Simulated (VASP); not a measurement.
# BAs (F-43m) in VASP: further runs, part 2 of 2

VASP 6.6.1. The steps go on from the part before.

## 4. Vibrations by perturbation theory, PBEsol (phonons at volume x 1.02)

Contents of INCAR:

```
SYSTEM = BAs
PREC = Accurate
ENCUT = 520
EDIFF = 1E-8
ISMEAR = 0
SIGMA = 0.01
LREAL = .False.
LASPH = .True.
NELM = 80
ALGO = Normal
ISIF = 2
LWAVE = .False.
LCHARG = .False.
GGA = PS
NBANDS = 11
IBRION = 8
NSW = 1
LEPSILON = .True.
```

Contents of KPOINTS:

```
Automatic mesh
0
Gamma
  10 10 10
  0 0 0
```

Contents of POSCAR:

```
BAs
1.0
    0.0000000000      2.3997260280      2.3997260280
    2.3997260280      0.0000000000      2.3997260280
    2.3997260280      2.3997260280      0.0000000000
B As
1 1
Direct
    0.0000000000      0.0000000000      0.0000000000
    0.7500000000      0.7500000000      0.7500000000
```

Potentials or basis: VASP PAW PBE potentials, release 64 (B, As).

Launch:

```bash
cat potpaw_PBE.64/B/POTCAR potpaw_PBE.64/As/POTCAR > POTCAR
mpirun -np 1 vasp_std > vasp.out
```

OUTCAR:

```text
SYSTEM = BAs
   PREC = Accurate
   ENCUT = 520
   EDIFF = 1E-8
   ISMEAR = 0
   LREAL = .False.
   LASPH = .True.
   NELM = 80
   ISIF = 2
   GGA = PS
   IBRION = 8
   NSW = 1
   LEPSILON = .True.

 ion  position               nearest neighbor table
   1  0.000  0.000  0.000-   2 2.08   2 2.08   2 2.08   2 2.08
   2  0.750  0.750  0.750-   1 2.08   1 2.08   1 2.08   1 2.08

  LATTYP: Found a face centered cubic cell.
 ALAT       =     4.7994520560

  Lattice vectors:

 A1 = (   0.0000000000,   2.3997260280,   2.3997260280)
 A2 = (   2.3997260280,   0.0000000000,   2.3997260280)
 A3 = (   2.3997260280,   2.3997260280,   0.0000000000)

Analysis of symmetry for initial positions (statically):
=====================================================================
 Subroutine PRICEL returns:
 Original cell was already a primitive cell.

 Routine SETGRP: Setting up the symmetry group for a
 face centered cubic supercell.

 Subroutine GETGRP returns: Found 24 space group operations
 (whereof 24 operations were pure point group operations)
 out of a pool of 48 trial point group operations.

The static configuration has the point symmetry T_d .

Analysis of symmetry for dynamics (positions and initial velocities):
=====================================================================
 Subroutine PRICEL returns:
 Original cell was already a primitive cell.

 Routine SETGRP: Setting up the symmetry group for a
 face centered cubic supercell.
[... 595 lines left out ...]

 PIEZOELECTRIC TENSOR (including local field effects)  for field in x, y, z        (C/m^2)
          XX          YY          ZZ          XY          YZ          ZX
  --------------------------------------------------------------------------------
  x     0.00000     0.00000    -0.00000     0.00000    -0.06613     0.00000
  y    -0.00000    -0.00000     0.00000     0.00000     0.00000    -0.06613
  z     0.00000     0.00000     0.00000    -0.06613     0.00000     0.00000

 BORN EFFECTIVE CHARGES (including local field effects) (in |e|, cummulative output)
 ---------------------------------------------------------------------------------
 ion    1
    1    -0.46128     0.00000     0.00000
    2     0.00000    -0.46128     0.00000
    3    -0.00000    -0.00000    -0.46128
 ion    2
    1     0.46128     0.00000    -0.00000
    2    -0.00000     0.46128     0.00000
    3     0.00000     0.00000     0.46128

 INTERNAL STRAIN TENSOR FOR ION    2 for displacements in x,y,z  (eV/Angst):
          X           Y           Z          XY          YZ          ZX
  --------------------------------------------------------------------------------
  x     0.00000     0.00000     0.00000     0.00000     6.56930     0.00000
  y     0.00000     0.00000     0.00000     0.00000     0.00000     6.56930
  z     0.00000     0.00000     0.00000     6.56930     0.00000     0.00000

 SECOND DERIVATIVES (NOT SYMMETRIZED)
 ------------------------------------
               1X          1Y          1Z          2X          2Y          2Z
  1X   -16.173992    0.000000    0.000000   16.173992    0.000000    0.000000
  1Y     0.000000  -16.173992    0.000000    0.000000   16.173992    0.000000
  1Z     0.000000    0.000000  -16.173992    0.000000    0.000000   16.173992
  2X    16.168043    0.000000    0.000000  -16.168043    0.000000    0.000000
  2Y     0.000000   16.168043    0.000000    0.000000  -16.168043    0.000000
  2Z     0.000000    0.000000   16.168043    0.000000    0.000000  -16.168043

 Eigenvectors and eigenvalues of the dynamical matrix
 ----------------------------------------------------

   1 f  =   20.454349 THz   128.518467 2PiTHz  682.283650 cm-1    84.592353 meV
             X         Y         Z           dx          dy          dz
      0.000000  0.000000  0.000000     0.000000    0.934847    0.000000
      3.599589  3.599589  3.599589     0.000000   -0.355050    0.000000
[... 21 lines left out ...]
   6 f/i=    0.001249 THz     0.007847 2PiTHz    0.041656 cm-1     0.005165 meV
             X         Y         Z           dx          dy          dz
      0.000000  0.000000  0.000000     0.000000   -0.355050    0.000000
      3.599589  3.599589  3.599589     0.000000   -0.934847    0.000000

--------------------------------------------------------------------------------------------------------

 MACROSCOPIC STATIC DIELECTRIC TENSOR IONIC CONTRIBUTION
 ------------------------------------------------------
           0.086146    -0.000000     0.000000
          -0.000000     0.086146     0.000000
           0.000000     0.000000     0.086146
 ------------------------------------------------------

 ELASTIC MODULI CONTR FROM IONIC RELAXATION (kBar)
 Direction    XX          YY          ZZ          XY          YZ          ZX
 --------------------------------------------------------------------------------
 XX          -0.0000      0.0000      0.0000      0.0000     -0.0000      0.0000
 YY           0.0000     -0.0000      0.0000      0.0000      0.0000     -0.0000
 ZZ           0.0000      0.0000     -0.0000     -0.0000      0.0000      0.0000
 XY           0.0000      0.0000     -0.0000   -163.0404      0.0000      0.0000
 YZ          -0.0000      0.0000      0.0000      0.0000   -163.0404      0.0000
 ZX           0.0000     -0.0000      0.0000      0.0000      0.0000   -163.0404
 --------------------------------------------------------------------------------

 PIEZOELECTRIC TENSOR IONIC CONTR  for field in x, y, z        (C/m^2)
          XX          YY          ZZ          XY          YZ          ZX
  --------------------------------------------------------------------------------
  x     0.00000     0.00000    -0.00000    -0.00000     0.11152     0.00000
  y    -0.00000     0.00000     0.00000     0.00000    -0.00000     0.11152
  z     0.00000     0.00000     0.00000     0.11152     0.00000     0.00000
```

OSZICAR:

```text
N       E                     dE             d eps       ncg     rms          rms(c)
DAV:   1     0.106554376713E+02    0.10655E+02   -0.37536E+03  1034   0.640E+02
DAV:   2    -0.120846856928E+02   -0.22740E+02   -0.21340E+02  1337   0.101E+02
DAV:   3    -0.127816057334E+02   -0.69692E+00   -0.69529E+00  1331   0.166E+01
DAV:   4    -0.127833096946E+02   -0.17040E-02   -0.17039E-02  1148   0.902E-01
[... 135 lines left out ...]
RMM:   8    -0.368249391485E-01    0.92318E-07   -0.56862E-08  6832   0.219E-05    0.192E-05
RMM:   9    -0.368250221985E-01   -0.83050E-07   -0.33281E-08  6780   0.133E-05    0.132E-06
RMM:  10    -0.368250121670E-01    0.10032E-07   -0.40435E-10  5434   0.974E-07    0.811E-07
RMM:  11    -0.368250126344E-01   -0.46742E-09    0.82239E-10  4385   0.848E-07    0.218E-07
 Linear response finished
```

stdout:

```text
POSCAR found type information on POSCAR B As
 POSCAR found :  2 types and       2 ions
 scaLAPACK will be used
 -----------------------------------------------------------------------------
|                                                                             |
|                                                                             |
|     You enforced a specific xc type in the INCAR file but a different       |
[... 39 lines left out ...]
 force on displaced ion       1 direction 1 : -16.174   0.000   0.000
 Born effective charge ion    1 direction 1 :  -0.477   0.000   0.000
 Linear response progress:
 first order change of Fermi-energy  -0.17458E-01
 force on displaced ion       2 direction 1 : -16.168   0.000   0.000
 Born effective charge ion    2 direction 1 :   0.451   0.000   0.000
 Born effective charges drift removed
 Linear response finished
```

Run time: 3.1 min. Hardware: 1 thread of Intel Xeon 6975P-C (Granite Rapids), shared host; peak memory 0.27 GiB.

What came out:

```
Electronic dielectric tensor (diagonal)                 : 10.07
Born charges (mean of the diagonal)                     : B -0.46; As +0.46 e
Highest phonon frequency at Γ, LO-TO splitting left out : 682 cm⁻¹
```

Phonon frequencies in cm⁻¹ (negative: imaginary):
```csv
q point,frequencies
"(0.000, 0.000, 0.000)",0 0 0 682 682 682
```

Electronic dielectric tensor:
```
10.07  0.00  0.00
 0.00 10.07  0.00
 0.00  0.00 10.07
```

Born effective charge tensors (e):
atom 1, B
```
-0.46  0.00  0.00
 0.00 -0.46  0.00
 0.00  0.00 -0.46
```
atom 2, As
```
0.46 0.00 0.00
0.00 0.46 0.00
0.00 0.00 0.46
```

Caveat: the cell differs from its parent crystal (phonons at volume x 1.02); the cell wasn't relaxed at this level first, which shifts response properties; the PAW data sets were made with another functional, which shifts forces and pressure a little.

## 5. Elastic constants, PBEsol

This run uses another cell than the first one, of 12.39 Å³/atom, 0.934 times its volume.

Contents of INCAR:

```
SYSTEM = BAs
ALGO = Normal
EDIFF = 1E-8
ENCUT = 600
GGA = PS
IBRION = 6
ISIF = 3
ISMEAR = 0
LASPH = .True.
LCHARG = .False.
LREAL = .False.
LWAVE = .False.
NELM = 80
NFREE = 2
NSW = 1
POTIM = 0.015
PREC = Accurate
SIGMA = 0.01
```

Contents of KPOINTS:

```
k-points
0
Gamma
  10 10 10
  0 0 0
```

Contents of POSCAR:

```
BAs
1.0
    0.0000000000      2.3141226513      2.3141226513
    2.3141226513      0.0000000000      2.3141226513
    2.3141226513      2.3141226513      0.0000000000
B As
1 1
Direct
    0.0000000000      0.0000000000      0.0000000000
    0.7500000000      0.7500000000      0.7500000000
```

Launch:

```bash
cat potpaw_PBE.64/B/POTCAR potpaw_PBE.64/As/POTCAR > POTCAR
mpirun -np 1 vasp_std > vasp.out
```

It took 4 min on 1 thread of Intel Xeon 6975P-C (Granite Rapids), shared host; peak memory 0.28 GiB.

It converged, with:

* Elastic constants C11, C12, C44: 350, 131, 174 GPa
* Voigt bulk modulus: 204 GPa
* Highest phonon frequency at Γ, LO-TO splitting left out: 761 cm⁻¹

Phonon frequencies in cm⁻¹ (negative: imaginary):
```
              q point        frequencies
(0.000, 0.000, 0.000)  0 0 0 761 761 761
```

Elastic tensor in Voigt notation (GPa, in the Cartesian axes of the cell as first typed):
```
350 131 131   0   0   0
131 350 131   0   0   0
131 131 350   0   0   0
  0   0   0 174   0   0
  0   0   0   0 174   0
  0   0   0   0   0 174
```

Clamped-ion elastic tensor (GPa):
```
350 131 131   0   0   0
131 350 131   0   0   0
131 131 350   0   0   0
  0   0   0 221   0   0
  0   0   0   0 221   0
  0   0   0   0   0 221
```

On the elastic constants: the cell is under a pressure of 16.3 GPa, the mean of the first three numbers on OUTCAR's first "in kB" line. VASP's IBRION = 6 tables leave the pressure out of the nine constants of the upper-left block (C11, C12, …, C33). This is a convention, and it matters only for a stressed cell: the moduli and the test of stability need the slopes of stress against strain, which include it. So 16.3 GPa was added to those nine, and the others, such as C44, are unchanged. That makes C11 350 GPa in place of 334, and the Voigt bulk modulus 204 GPa in place of 188.

Caveat: the cell is under stress, which shifts elastic constants; the PAW data sets were made with another functional, which shifts forces and pressure a little.

## 6. Elastic constants, PBEsol

This run uses another cell than the first one, of 12.87 Å³/atom, 0.970 times its volume.

Contents of INCAR:

```
ALGO = Normal
EDIFF = 1E-8
ENCUT = 600
GGA = PS
IBRION = 6
ISIF = 3
ISMEAR = 0
LASPH = True
LCHARG = False
LREAL = False
LWAVE = False
NBANDS = 11
NELM = 100
NFREE = 2
NSW = 1
POTIM = 0.015
PREC = Accurate
SIGMA = 0.01
```

Contents of KPOINTS:

```
k-points
0
Gamma
  10 10 10
```

Contents of POSCAR:

```
BAs
1.0
    0.0000000000      2.3434970223      2.3434970223
    2.3434970223      0.0000000000      2.3434970223
    2.3434970223      2.3434970223      0.0000000000
B As
1 1
Direct
    0.0000000000      0.0000000000      0.0000000000
    0.7500000000      0.7500000000      0.7500000000
```

Potentials or basis: VASP PAW PBE potentials, release 64 (B, As).

Launch:

```bash
cat potpaw_PBE.64/B/POTCAR potpaw_PBE.64/As/POTCAR > POTCAR
mpirun -np 1 vasp_std > vasp.out
```

Run time: 5.3 min. Hardware: 1 thread of Intel Xeon 6975P-C (Granite Rapids), shared host; peak memory 0.32 GiB.

The run converged. Its results:

```yaml
Elastic_constants_C11_C12_C44: 319, 106, 165 GPa
Voigt_bulk_modulus: 177 GPa
Highest_phonon_frequency_at_Γ_LO-TO_splitting_left_out: 733 cm⁻¹
```

Phonon frequencies in cm⁻¹ (negative: imaginary):
```
              q point        frequencies
(0.000, 0.000, 0.000)  0 0 0 733 733 733
```

Elastic tensor in Voigt notation (GPa, in the Cartesian axes of the cell as first typed):
```
319 106 106   0   0   0
106 319 106   0   0   0
106 106 319   0   0   0
  0   0   0 165   0   0
  0   0   0   0 165   0
  0   0   0   0   0 165
```

Clamped-ion elastic tensor (GPa):
```
319 106 106   0   0   0
106 319 106   0   0   0
106 106 319   0   0   0
  0   0   0 199   0   0
  0   0   0   0 199   0
  0   0   0   0   0 199
```

On the elastic constants: here the cell is under a pressure of 9.1 GPa, so 9.1 GPa was added to the nine constants of the upper-left block (C11, C12, …, C33). That makes C11 319 GPa in place of 310, and the Voigt bulk modulus 177 GPa in place of 168.

Caveat: the cell is under stress, which shifts elastic constants; the PAW data sets were made with another functional, which shifts forces and pressure a little.

## 7. Vibrations by perturbation theory, PBEsol

This run uses another cell than the first one, of 13.65 Å³/atom, 1.028 times its volume.

Contents of INCAR:

```
SYSTEM = BAs
  PREC = Accurate
  ENCUT = 520
  EDIFF = 1E-8
  ISMEAR = 0
  SIGMA = 0.01
  LREAL = .False.
  LASPH = .True.
  NELM = 100
  ALGO = Normal
  ISIF = 2
  LWAVE = .False.
  LCHARG = .True.
  GGA = PS
  NBANDS = 11
  IBRION = 8
  NSW = 1
  LEPSILON = .True.
```

Contents of KPOINTS:

```
regular mesh
0
Gamma
  10 10 10
  0 0 0
```

Contents of POSCAR:

```
BAs
1.0
    0.0000000000      2.3896378935      2.3896378935
    2.3896378935      0.0000000000      2.3896378935
    2.3896378935      2.3896378935      0.0000000000
B As
1 1
Direct
    0.0000000000      0.0000000000      0.0000000000
    0.7500000000      0.7500000000      0.7500000000
```

Potentials or basis: VASP PAW PBE potentials, release 64 (B, As).

Launch:

```bash
cat potpaw_PBE.64/B/POTCAR potpaw_PBE.64/As/POTCAR > POTCAR
mpirun -np 1 vasp_std > vasp.out
```

OUTCAR:

```text
SYSTEM = BAs
   PREC = Accurate
   ENCUT = 520
   EDIFF = 1E-8
   ISMEAR = 0
   LREAL = .False.
   LASPH = .True.
   NELM = 100
   ISIF = 2
   GGA = PS
   IBRION = 8
   NSW = 1
   LEPSILON = .True.

 ion  position               nearest neighbor table
   1  0.000  0.000  0.000-   2 2.07   2 2.07   2 2.07   2 2.07
   2  0.750  0.750  0.750-   1 2.07   1 2.07   1 2.07   1 2.07

  LATTYP: Found a face centered cubic cell.
 ALAT       =     4.7792757870

  Lattice vectors:

 A1 = (   0.0000000000,   2.3896378935,   2.3896378935)
 A2 = (   2.3896378935,   0.0000000000,   2.3896378935)
 A3 = (   2.3896378935,   2.3896378935,   0.0000000000)

Analysis of symmetry for initial positions (statically):
[... 639 lines left out ...]
  z    -0.00000    -0.00000    -0.00000     7.09340     0.00000     0.00000

 SECOND DERIVATIVES (NOT SYMMETRIZED)
 ------------------------------------
               1X          1Y          1Z          2X          2Y          2Z
  1X   -16.592106    0.000000    0.000000   16.592106    0.000000    0.000000
  1Y     0.000000  -16.592106    0.000000    0.000000   16.592106    0.000000
  1Z     0.000000    0.000000  -16.592106    0.000000    0.000000   16.592106
  2X    16.588848    0.000000    0.000000  -16.588848    0.000000    0.000000
  2Y     0.000000   16.588848    0.000000    0.000000  -16.588848    0.000000
  2Z     0.000000    0.000000   16.588848    0.000000    0.000000  -16.588848

 Eigenvectors and eigenvalues of the dynamical matrix
 ----------------------------------------------------

   1 f  =   20.717269 THz   130.170439 2PiTHz  691.053700 cm-1    85.679700 meV
             X         Y         Z           dx          dy          dz
      0.000000  0.000000  0.000000     0.000000    0.934837    0.000000
      3.584457  3.584457  3.584457     0.000000   -0.355076    0.000000
[... 21 lines left out ...]
   6 f/i=    0.000675 THz     0.004242 2PiTHz    0.022523 cm-1     0.002792 meV
             X         Y         Z           dx          dy          dz
      0.000000  0.000000  0.000000     0.000000    0.000000   -0.355076
      3.584457  3.584457  3.584457     0.000000    0.000000   -0.934837

--------------------------------------------------------------------------------------------------------

 MACROSCOPIC STATIC DIELECTRIC TENSOR IONIC CONTRIBUTION
 ------------------------------------------------------
           0.099566    -0.000000    -0.000000
          -0.000000     0.099566     0.000000
          -0.000000     0.000000     0.099566
 ------------------------------------------------------

 ELASTIC MODULI CONTR FROM IONIC RELAXATION (kBar)
 Direction    XX          YY          ZZ          XY          YZ          ZX
 --------------------------------------------------------------------------------
 XX          -0.0000     -0.0000     -0.0000      0.0000      0.0000      0.0000
 YY          -0.0000     -0.0000     -0.0000      0.0000      0.0000      0.0000
 ZZ          -0.0000     -0.0000     -0.0000      0.0000      0.0000      0.0000
 XY           0.0000      0.0000      0.0000   -187.0404      0.0000      0.0000
 YZ           0.0000      0.0000      0.0000      0.0000   -187.0404      0.0000
 ZX           0.0000      0.0000      0.0000      0.0000      0.0000   -187.0404
 --------------------------------------------------------------------------------

 PIEZOELECTRIC TENSOR IONIC CONTR  for field in x, y, z        (C/m^2)
          XX          YY          ZZ          XY          YZ          ZX
  --------------------------------------------------------------------------------
  x    -0.00000    -0.00000    -0.00000    -0.00000     0.12841     0.00000
  y    -0.00000    -0.00000    -0.00000     0.00000    -0.00000     0.12841
  z    -0.00000    -0.00000    -0.00000     0.12841    -0.00000     0.00000
```

OSZICAR:

```text
N       E                     dE             d eps       ncg     rms          rms(c)
DAV:   1     0.116042614852E+02    0.11604E+02   -0.37723E+03  1042   0.644E+02
DAV:   2    -0.120949930764E+02   -0.23699E+02   -0.22579E+02  1414   0.105E+02
[... 134 lines left out ...]
RMM:   4    -0.367839727321E-01   -0.21004E-04   -0.20845E-04  6332   0.297E-02    0.322E-03
RMM:   5    -0.367650565214E-01    0.18916E-04   -0.24610E-05  6621   0.260E-03    0.770E-04
RMM:   6    -0.367601601296E-01    0.48964E-05   -0.23070E-06  6607   0.596E-04    0.187E-04
RMM:   7    -0.367587022398E-01    0.14579E-05   -0.32935E-07  6723   0.146E-04    0.375E-05
RMM:   8    -0.367586039139E-01    0.98326E-07   -0.54481E-08  6876   0.215E-05    0.187E-05
RMM:   9    -0.367586847299E-01   -0.80816E-07   -0.33805E-08  6796   0.126E-05    0.132E-06
RMM:  10    -0.367586755083E-01    0.92216E-08   -0.97168E-11  5504   0.903E-07    0.817E-07
 Linear response finished
```

stdout:

```text
POSCAR found type information on POSCAR B As
 POSCAR found :  2 types and       2 ions
 scaLAPACK will be used
 -----------------------------------------------------------------------------
|                                                                             |
|                                                                             |
|     You enforced a specific xc type in the INCAR file but a different       |
[... 39 lines left out ...]
 force on displaced ion       1 direction 1 : -16.592   0.000   0.000
 Born effective charge ion    1 direction 1 :  -0.514   0.000   0.000
 Linear response progress:
 first order change of Fermi-energy  -0.33919E+00
 force on displaced ion       2 direction 1 : -16.589  -0.000  -0.000
 Born effective charge ion    2 direction 1 :   0.489   0.000   0.000
 Born effective charges drift removed
 Linear response finished
```

Run time: 10 min. Hardware: 1 thread of AMD EPYC 7R43 (Zen 3), shared host; peak memory 0.24 GiB.

Results:

```
Electronic dielectric tensor (diagonal)                 : 10.01
Born charges (mean of the diagonal)                     : B -0.50; As +0.50 e
Highest phonon frequency at Γ, LO-TO splitting left out : 691 cm⁻¹
```

Phonon frequencies in cm⁻¹ (negative: imaginary):
```csv
q point,frequencies
"(0.000, 0.000, 0.000)",0 0 0 691 691 691
```

Electronic dielectric tensor:
```
10.01  0.00  0.00
 0.00 10.01  0.00
 0.00  0.00 10.01
```

Born effective charge tensors (e):
atom 1, B
```
-0.50  0.00  0.00
 0.00 -0.50  0.00
 0.00  0.00 -0.50
```
atom 2, As
```
0.50 0.00 0.00
0.00 0.50 0.00
0.00 0.00 0.50
```

Caveat: the PAW data sets were made with another functional, which shifts forces and pressure a little.
